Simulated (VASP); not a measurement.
# SrTiO3 (Pm-3m) in VASP: further runs

Runs on SrTiO3. Level: PBE+U. Tasks: single point, relaxation of cell and atoms.

All numbers are computed with VASP 6.6.1; they aren't measurements. Logs are shortened: lines on timing, memory, paths and dates and some standing lists are left out, and cuts for length are marked.

## 1. The cell of the first run

Symmetry: Pm-3m, No. 221, cubic system. Conventional cell: a = 3.947 Å, b = 3.947 Å, c = 3.947 Å, α = 90.00°, β = 90.00°, γ = 90.00°. Within 3.7 Å of Sr (site symmetry m-3m) lie 12 O at 2.79 Å and 8 Ti at 3.42 Å. Within 2.6 Å of Ti (site symmetry m-3m) lie 6 O at 1.97 Å. O (site symmetry 4/mmm) has 2 Ti at 1.97 Å within 2.6 Å.

## 2. Single point, PBE+U

Input file INCAR:

```
SYSTEM = SrTiO3
ALGO = Normal
EDIFF = 1E-6
ENCUT = 520
GGA = PE
ISIF = 2
ISMEAR = 0
LASPH = .TRUE.
LCHARG = .FALSE.
LDAU = .TRUE.
LDAUJ = 0 0 0
LDAUL = -1 2 -1
LDAUPRINT = 1
LDAUTYPE = 2
LDAUU = 0 4 0
LMAXMIX = 4
LREAL = .FALSE.
LWAVE = .FALSE.
NBANDS = 28
NELM = 150
PREC = Accurate
SIGMA = 0.02
```

Input file KPOINTS:

```
k-points
0
G
  6 6 6
  0 0 0
```

Input file POSCAR:

```
SrTiO3
1.0
    3.9471414569      0.0000000000      0.0000000000
    0.0000000000      3.9471414569      0.0000000000
    0.0000000000      0.0000000000      3.9471414569
Sr Ti O
1 1 3
Direct
    0.0000000000      0.0000000000      0.0000000000
    0.5000000000      0.5000000000      0.5000000000
    0.5000000000      0.0000000000      0.5000000000
    0.5000000000      0.5000000000      0.0000000000
    0.0000000000      0.5000000000      0.5000000000
```

Potentials or basis: VASP PAW PBE potentials, release 64 (Sr_sv, Ti_sv, O).

On the command line:

```bash
> cat potpaw_PBE.64/Sr_sv/POTCAR potpaw_PBE.64/Ti_sv/POTCAR potpaw_PBE.64/O/POTCAR > POTCAR
> mpirun -np 1 vasp_std > vasp.out
```

OUTCAR:

```text
SYSTEM = SrTiO3
   EDIFF = 1E-6
   ENCUT = 520
   GGA = PE
   ISIF = 2
   ISMEAR = 0
   LASPH = .TRUE.
   LREAL = .FALSE.
   NELM = 150
   PREC = Accurate

 ion  position               nearest neighbor table
   1  0.000  0.000  0.000-   3 2.79   4 2.79   5 2.79   3 2.79   5 2.79   4 2.79   5 2.79   5 2.79
                             3 2.79   4 2.79   3 2.79   4 2.79   2 3.42   2 3.42   2 3.42   2 3.42
   2  0.500  0.500  0.500-   3 1.97   4 1.97   5 1.97   4 1.97   3 1.97   5 1.97   1 3.42   1 3.42
                             1 3.42   1 3.42   1 3.42   1 3.42   1 3.42   1 3.42
   3  0.500  0.000  0.500-   2 1.97   2 1.97   1 2.79   1 2.79   1 2.79   1 2.79
   4  0.500  0.500  0.000-   2 1.97   2 1.97   1 2.79   1 2.79   1 2.79   1 2.79
   5  0.000  0.500  0.500-   2 1.97   2 1.97   1 2.79   1 2.79   1 2.79   1 2.79

  LATTYP: Found a simple cubic cell.
 ALAT       =     3.9471414569

  Lattice vectors:

 A1 = (   3.9471414569,   0.0000000000,   0.0000000000)
 A2 = (   0.0000000000,   3.9471414569,   0.0000000000)
 A3 = (   0.0000000000,   0.0000000000,   3.9471414569)

Analysis of symmetry for initial positions (statically):
=====================================================================
 Subroutine PRICEL returns:
 Original cell was already a primitive cell.

 Routine SETGRP: Setting up the symmetry group for a
 simple cubic supercell.

 Subroutine GETGRP returns: Found 48 space group operations
 (whereof 48 operations were pure point group operations)
 out of a pool of 48 trial point group operations.

The static configuration has the point symmetry O_h .

Analysis of symmetry for dynamics (positions and initial velocities):
=====================================================================
 Subroutine PRICEL returns:
 Original cell was already a primitive cell.

 Routine SETGRP: Setting up the symmetry group for a
 simple cubic supercell.

 Subroutine GETGRP returns: Found 48 space group operations
 (whereof 48 operations were pure point group operations)
 out of a pool of 48 trial point group operations.

The dynamic configuration has the point symmetry O_h .

 Subroutine INISYM returns: Found 48 space group operations
 (whereof 48 operations are pure point group operations),
 and found     1 'primitive' translations

----------------------------------------------------------------------------------------

                                     Primitive cell

  volume of cell :      61.4962

  direct lattice vectors                    reciprocal lattice vectors
     3.947141457  0.000000000  0.000000000     0.253347900  0.000000000  0.000000000
     0.000000000  3.947141457  0.000000000     0.000000000  0.253347900  0.000000000
     0.000000000  0.000000000  3.947141457     0.000000000  0.000000000  0.253347900

  length of vectors
     3.947141457  3.947141457  3.947141457     0.253347900  0.253347900  0.253347900

  position of ions in fractional coordinates (direct lattice)
     0.000000000  0.000000000  0.000000000
     0.500000000  0.500000000  0.500000000
     0.500000000  0.000000000  0.500000000
     0.500000000  0.500000000  0.000000000
     0.000000000  0.500000000  0.500000000

  ion indices of the primitive-cell ions
   primitive index   ion index
                 1           1
                 2           2
                 3           3
                 4           4
                 5           5

----------------------------------------------------------------------------------------

[... 51 lines left out ...]
   ions per type =               1   1   3
   NGX,Y,Z   is equivalent  to a cutoff of  12.64, 12.64, 12.64 a.u.
   NGXF,Y,Z  is equivalent  to a cutoff of  25.27, 25.27, 25.27 a.u.
 SYSTEM =  SrTiO3
   PREC   = accura    normal or accurate (medium, high low for compatibility)
   ISTART =      0    job   : 0-new  1-cont  2-samecut
   ICHARG =      2    charge: 1-file 2-atom 10-const
   ISPIN  =      1    spin polarized calculation?
   LNONCOLLINEAR =      F non collinear calculations
   LSORBIT =      F    spin-orbit coupling
   LASPH  =      T    aspherical Exc in radial PAW
   ENCUT  =  520.0 eV  38.22 Ry    6.18 a.u.   7.34  7.34  7.34*2*pi/ulx,y,z
   NELM   =    150;   NELMIN=  2; NELMDL= -5     # of ELM steps
   EDIFF  = 0.1E-05   stopping-criterion for ELM
   LREAL  =      F    real-space projection
   EDIFFG = 0.1E-04   stopping-criterion for IOM
   NSW    =      0    number of steps for IOM
   IBRION =     -1    ionic relax: 0-MD 1-quasi-New 2-CG
   NFREE  =      0    steps in history (QN), initial steepest desc. (CG)
   ISIF   =      2    stress and relaxation
   ISYM   =      2    0-nonsym 1-usesym 2-fastsym
   POTIM  = 0.5000    time-step for ionic-motion
   TEBEG  =    0.0;   TEEND  =   0.0 temperature during run
   PSTRESS=    0.0 pullay stress
   NELECT =      40.0000    total number of electrons
   NUPDOWN=      -1.0000    fix difference up-down
   EMIN   =  10.00;   EMAX   =-10.00  energy-range for DOS
   EFERMI =   0.00;   METHOD = LEGACY
   ISMEAR =     0;   SIGMA  =   0.02  broadening in eV -4-tet -1-fermi 0-gaus
   EFERMI_NEDOS =   21; number of points for ismear=-14 and -15
   IALGO  =     38    algorithm
   IMIX   =      4    mixing-type and parameters
     AMIX     =   0.40;   BMIX     =  1.00
     AMIX_MAG =   1.60;   BMIX_MAG =  1.00
  volume/ion in A,a.u.               =      12.30        83.00
  Fermi-wavevector in a.u.,A,eV,Ry     =   1.418444  2.680470 27.374689  2.011983
  Thomas-Fermi vector in A             =   2.539569
   LORBIT       =      0    0 simple, 1 ext, 2 COOP (PROOUT), +10 PAW based schemes
 LDA+U is selected, type is set to LDAUTYPE =  2
   angular momentum for each species LDAUL =    -1    2   -1
   U (eV)           for each species LDAUU =   0.0  4.0  0.0
   J (eV)           for each species LDAUJ =   0.0  0.0  0.0
   GGA     = PE    functional components
   LHFCALC =     F    Hartree Fock is set to
   AEXX    =    0.0000 exact exchange contribution
   IVDW    =     0    specifies the selected vdW correction
   LEPSILON=     F    determine dielectric tensor
   LRPA    =     F    only Hartree local field effects (RPA)
 non-spin polarized calculation
 Gauss-broadening in eV      SIGMA  =   0.02
  energy-cutoff  :      520.00
  volume of cell :       61.50
 maximum number of plane-waves:      1675
 NGX is ok and might be reduce to    30

atom =   2  type =  2  l = 2

 onsite density matrix

spin component  1

  0.1022  0.0000 -0.0000 -0.0000  0.0000
  0.0000  0.1022  0.0000 -0.0000 -0.0000
 -0.0000  0.0000  0.2476  0.0000  0.0000
 -0.0000 -0.0000  0.0000  0.1022  0.0000
  0.0000 -0.0000  0.0000  0.0000  0.2476

spin component  2

  0.1022  0.0000 -0.0000 -0.0000  0.0000
  0.0000  0.1022  0.0000 -0.0000 -0.0000
 -0.0000  0.0000  0.2476  0.0000  0.0000
 -0.0000 -0.0000  0.0000  0.1022  0.0000
  0.0000 -0.0000  0.0000  0.0000  0.2476

 occupancies and eigenvectors

  o =  0.1022  v =  0.0000  0.5768 -0.0000 -0.8169  0.0000  0.0000  0.0000  0.0000  0.0000  0.0000      0.0000  0.0000  0.0000  0.0000  0.0000  0.0000  0.0000  0.0000  0.0000  0.0000
  o =  0.1022  v =  0.0000  0.0000  0.0000  0.0000  0.0000  0.0000  0.5768 -0.0000 -0.8169  0.0000      0.0000  0.0000  0.0000  0.0000  0.0000  0.0000  0.0000  0.0000  0.0000  0.0000
  o =  0.1022  v =  0.0000 -0.8169  0.0000 -0.5768  0.0000  0.0000  0.0000  0.0000  0.0000  0.0000      0.0000  0.0000  0.0000  0.0000  0.0000  0.0000  0.0000  0.0000  0.0000  0.0000
  o =  0.1022  v =  0.0000  0.0000  0.0000  0.0000  0.0000  0.0000 -0.8169  0.0000 -0.5768  0.0000      0.0000  0.0000  0.0000  0.0000  0.0000  0.0000  0.0000  0.0000  0.0000  0.0000
  o =  0.1022  v =  0.0000  0.0000  0.0000  0.0000  0.0000  1.0000  0.0000  0.0000  0.0000  0.0000      0.0000  0.0000  0.0000  0.0000  0.0000  0.0000  0.0000  0.0000  0.0000  0.0000
  o =  0.1022  v =  1.0000  0.0000  0.0000  0.0000  0.0000  0.0000  0.0000  0.0000  0.0000  0.0000      0.0000  0.0000  0.0000  0.0000  0.0000  0.0000  0.0000  0.0000  0.0000  0.0000
  o =  0.2476  v =  0.0000  0.0000  0.0000  0.0000  0.0000  0.0000  0.0000  0.9994  0.0000  0.0340      0.0000  0.0000  0.0000  0.0000  0.0000  0.0000  0.0000  0.0000  0.0000  0.0000
  o =  0.2476  v =  0.0000  0.0000  0.9994  0.0000  0.0340  0.0000  0.0000  0.0000  0.0000  0.0000      0.0000  0.0000  0.0000  0.0000  0.0000  0.0000  0.0000  0.0000  0.0000  0.0000
  o =  0.2476  v =  0.0000 -0.0000 -0.0340  0.0000  0.9994  0.0000  0.0000  0.0000  0.0000  0.0000      0.0000  0.0000  0.0000  0.0000  0.0000  0.0000  0.0000  0.0000  0.0000  0.0000
  o =  0.2476  v =  0.0000  0.0000  0.0000  0.0000  0.0000  0.0000 -0.0000 -0.0340  0.0000  0.9994      0.0000  0.0000  0.0000  0.0000  0.0000  0.0000  0.0000  0.0000  0.0000  0.0000

 number of electron      39.9999986 magnetization

 Free energy of the ion-electron system (eV)
  ---------------------------------------------------
  ext. energy  EPLUGINS =         0.00000000
  ---------------------------------------------------
  free energy    TOTEN  =       -37.40427340 eV

  energy without entropy =      -37.40427340  energy(sigma->0) =      -37.40427340

 E-fermi :   4.2696     XC(G=0): -11.1099

 val. band max:        4.0407261488   @ k =   0.5000   0.5000   0.5000
 cond. band min:       6.3482408954   @ k =   0.0000   0.0000   0.0000
 fundamental gap:      2.3075147466
 Fermi energy:         4.2695601179

 k-point     1 :       0.0000    0.0000    0.0000
  band No.  band energies     occupation
      1     -53.6092      2.00000
      2     -29.7863      2.00000
      3     -29.7863      2.00000
      4     -29.7863      2.00000
      5     -28.8471      2.00000
      6     -13.3352      2.00000
[... 609 lines left out ...]
     27      12.0216      0.00000
     28      12.0216      0.00000

------------------------ aborting loop because EDIFF is reached ----------------------------------------

  FORCE on cell =-STRESS in cart. coord.  units (eV):
  Direction    XX          YY          ZZ          XY          YZ          ZX
  --------------------------------------------------------------------------------------
  -------------------------------------------------------------------------------------
  Total        1.0369809      1.0369809      1.0369809      0.0000000      0.0000000     -0.0000000
  in kB       27.0167606     27.0167606     27.0167606      0.0000000      0.0000000     -0.0000000
  external PRESSURE =      27.0167606 kB  Pullay stress =       0.0000000 kB

 VOLUME and BASIS-vectors are now :
 -----------------------------------------------------------------------------
  energy-cutoff  :      520.00
  volume of cell :       61.50
      direct lattice vectors                 reciprocal lattice vectors
     3.947141457  0.000000000  0.000000000     0.253347900  0.000000000  0.000000000
     0.000000000  3.947141457  0.000000000     0.000000000  0.253347900  0.000000000
     0.000000000  0.000000000  3.947141457     0.000000000  0.000000000  0.253347900

 POSITION                                       TOTAL-FORCE (eV/Angst)
 -----------------------------------------------------------------------------------
      0.00000      0.00000      0.00000         0.000000      0.000000      0.000000
      1.97357      1.97357      1.97357         0.000000      0.000000      0.000000
      1.97357      0.00000      1.97357         0.000000      0.000000      0.000000
      1.97357      1.97357      0.00000         0.000000      0.000000      0.000000
      0.00000      1.97357      1.97357         0.000000      0.000000      0.000000
 -----------------------------------------------------------------------------------
    total drift:                                0.000000      0.000000     -0.000000

  FREE ENERGIE OF THE ION-ELECTRON SYSTEM (eV)
  ---------------------------------------------------
  free  energy   TOTEN  =       -37.4042733982 eV

  energy  without entropy=      -37.4042733982  energy(sigma->0) =      -37.40427340
```

Run time: 75 s. Hardware: 1 thread of Intel Xeon 8259CL, shared host; peak memory 0.19 GiB.

What came out:

- Free energy: -37.4043 eV
- Pressure: 2.7 GPa
- Band gap on the k mesh: 2.31 eV (least direct gap 2.74 eV)

Levels at points of the mesh, in eV from the valence-band top:
| k point | band 18 | band 19 | band 20 | band 21 | band 22 | band 23 |
| --- | --- | --- | --- | --- | --- | --- |
| (0.00, 0.00, 0.00) | -0.43 | -0.43 | -0.43 | 2.31 | 2.31 | 2.31 |
| (0.50, 0.00, 0.00) | -1.91 | -0.80 | -0.80 | 2.49 | 4.08 | 4.08 |
| (0.50, 0.50, 0.00) | -1.56 | -1.56 | -0.09 | 4.10 | 4.10 | 4.56 |
| (0.50, 0.50, 0.50) | 0.00 | 0.00 | 0.00 | 4.75 | 4.75 | 4.75 |

Eigenvalues of the final occupation matrices:
```tsv
site	spin	trace	eigenvalues
site 2 d	1	0.80	0.10 0.10 0.10 0.25 0.25
site 2 d	2	0.80	0.10 0.10 0.10 0.25 0.25
```

A k mesh can miss the band edges.

## 3. Single point, PBE+U

Input file INCAR:

```
PREC = Accurate
ENCUT = 520
EDIFF = 1E-7
ISMEAR = 0
SIGMA = 0.02
LREAL = F
LASPH = T
NELM = 150
ALGO = Normal
ISIF = 2
LWAVE = F
LCHARG = F
LMAXMIX = 4
LDAU = T
LDAUTYPE = 2
LDAUL = -1 2 -1
LDAUU = 0 4 0
LDAUJ = 0 0 0
LDAUPRINT = 1
GGA = PE
NBANDS = 28
```

Input file KPOINTS:

```
Automatic mesh
0
Gamma
  6 6 6
```

POSCAR is that of step 2.

Potentials or basis: VASP PAW PBE potentials, release 64 (Sr_sv, Ti_sv, O).

On the command line:

```bash
> cat potpaw_PBE.64/Sr_sv/POTCAR potpaw_PBE.64/Ti_sv/POTCAR potpaw_PBE.64/O/POTCAR > POTCAR
> mpirun -np 1 vasp_std > vasp.out
```

It took 77 s on 1 thread of Intel Xeon 8259CL, shared host; peak memory 0.19 GiB.

Results (log left out):

```yaml
Free_energy: -37.4043 eV
Pressure: 2.7 GPa
Band_gap_on_the_k_mesh: 2.31 eV (least direct gap 2.74 eV)
```

Levels at points of the mesh, in eV from the valence-band top:
```
           k point  band 16  band 17  band 18  band 19  band 20  band 21  band 22  band 23  band 24  band 25
(0.00, 0.00, 0.00)    -1.13    -1.13    -0.43    -0.43    -0.43     2.31     2.31     2.31     4.11     4.11
(0.50, 0.00, 0.00)    -2.18    -2.18    -1.91    -0.80    -0.80     2.49     4.08     4.08     4.12     6.14
(0.50, 0.50, 0.00)    -2.66    -1.90    -1.56    -1.56    -0.09     4.10     4.10     4.56     4.99     7.70
(0.50, 0.50, 0.50)    -3.56    -3.56     0.00     0.00     0.00     4.75     4.75     4.75     6.76     6.76
```

Eigenvalues of the final occupation matrices:
| site | spin | trace | eigenvalues |
| --- | --- | --- | --- |
| site 2 d | 1 | 0.80 | 0.10 0.10 0.10 0.25 0.25 |
| site 2 d | 2 | 0.80 | 0.10 0.10 0.10 0.25 0.25 |

A k mesh can miss the band edges.

(Part 1 of 2 ends here.)
